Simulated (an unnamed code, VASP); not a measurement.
**One calculation of BiP2, two programs**

```
Bi P
1.0
     2.23149    1.28835    4.77244
    -2.23149    1.28835    4.77244
     0.00000   -2.57670    4.77244
Bi P
1 2
Cartesian
  0.0000 0.0000 0.0000
  0.0000 0.0000 6.1099
  0.0000 0.0000 8.2074
```

Alike in both runs: functional PBE; k mesh 12 × 12 × 12; occupations gaussian, width 0.1 eV; no spin polarisation.

The unnamed code relaxed the structure, and its values are those at the end. VASP's run is a single point on that final structure, the one shown.

```csv
,VASP,unnamed code
version,VASP 6.6.1,unnamed code
potentials or method,"VASP PAW PBE potentials, release 64 (Bi_d, P)","scalar-relativistic, plane waves, PAW"
plane-wave cutoff (eV),520,420
valence electrons in the cell,25,25
```

```csv
,VASP,unnamed code,unnamed code less VASP
gap on the k mesh at the Fermi level (eV),none,none,-
pressure (GPa),-0.1,0.0,+0.10
rms of the force components (eV/Å),0.022,0.004,-0.0186
```

A gap of «none» marks a metal or a gap that the smearing closes.

Neither program's run includes spin-orbit coupling.

Time and hardware:

|  | unnamed code | VASP |
| --- | --- | --- |
| wall time | 149 s | not given |
| run on | 1 thread | 1 core |
| processor | Intel Xeon Platinum 8259CL (Skylake/Cascade Lake) | virtual AMD Turin |
| launch command | `dft run input.yaml --threads 1 --pin off --max-ram 2560MiB --backend cpu --events-out ev --progress --plain --runs-dir out` | `mpirun -np 1 vasp_std > vasp.out` |

Each run was timed once on a shared host, so it is rough. The unnamed code's time covers its whole relaxation, of 4 steps. The unnamed code was a development build. These times show the scale of the cost.
